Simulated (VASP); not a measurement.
Input of a VASP 6.6.1 run:

File INCAR:

```
ALGO = Normal
EDIFF = 1E-6
ENCUT = 650
GGA = PE
GGA_COMPAT = False
ISIF = 2
ISMEAR = -1
IVDW = 12
LASPH = True
LCHARG = False
LREAL = False
LWAVE = False
NBANDS = 56
NELM = 120
PREC = Accurate
SIGMA = 0.05
```

Contents of KPOINTS:

```
k-points
0
Gamma
  1 1 1
```

POSCAR

```
LiH17O9
1.0
    6.3462950000      0.0000000000      0.0000000000
    0.0000000000      6.3462950000      0.0000000000
    0.0000000000      0.0000000000      6.3462950000
O H Li
9 17 1
Direct
    0.5550009888      0.7565201429      0.5397007230
    0.6575332537      0.3233067483      0.4529256834
    0.5247943879      0.9266509042      1.0094078514
    0.3447050602      0.4678162613      0.1082836521
    0.0088398034      0.4086321232      0.7944320269
    0.9241139909      0.1903787958      0.1704616631
    0.8157357955      0.6370331036      1.0568686139
    0.0855302188      0.8753296215      0.5177509082
    0.4448579841      0.2185054429      0.7655805474
    0.4745130820      0.8637323037      0.6048410923
    0.6812163632      0.7394865823      0.6188492656
    0.5497853472      0.2880263209      0.5705691273
    0.7184979583      0.1828310849      0.4005801810
    0.5038687927      1.0652672150      0.9168341528
    0.3965620886      0.8502283616      0.9969438862
    0.2660449916      0.3621483086      0.1868176629
    0.4259965854      0.3803163893     -0.0042859653
    0.1518681372      0.4605521804      0.8112765007
   -0.0363204043      0.3873283546      0.6474801439
    0.8731551244      0.3307756731      0.1655611660
    0.9359003954      0.1509699754      0.0151269363
    0.6930342822      0.7245802472      1.0284583367
    0.8618256794      0.5577900176      0.9260678869
    0.0600980572      0.9727250309      0.4071036723
    0.1027055944      0.7454900852      0.4317322154
    0.2978903439      0.1783087613      0.7523917498
    0.6146578437      0.5800392197      0.2906262630
```

Potentials or basis: VASP PAW PBE potentials, release 64 (O, H, Li_sv).

Run with:

```bash
$ cat potpaw_PBE.64/O/POTCAR potpaw_PBE.64/H/POTCAR potpaw_PBE.64/Li_sv/POTCAR > POTCAR
$ mpirun -np 1 vasp_gam > vasp.out
```

Problem. Predict the pressure.

Solution. 0.4 GPa.

Problem. Estimate the largest force.

Solution. 2.895 eV/Å.

Problem. What does it give for the dispersion energy per atom?

Solution. -0.041 eV.

Stress tensor (GPa, compression positive):
```
 1.42 -1.03 -0.17
-1.03  0.52 -2.19
-0.17 -2.19 -0.87
```

Caveat: the k points lie up to 0.99 Å⁻¹ apart, too coarse for converged energies, forces and pressures.

Timing: the PBE+D3(BJ) single point behind this (27 atoms in its input) took 77 s of wall time on one MPI rank of Intel Xeon (Emerald Rapids). The host was shared with other jobs.
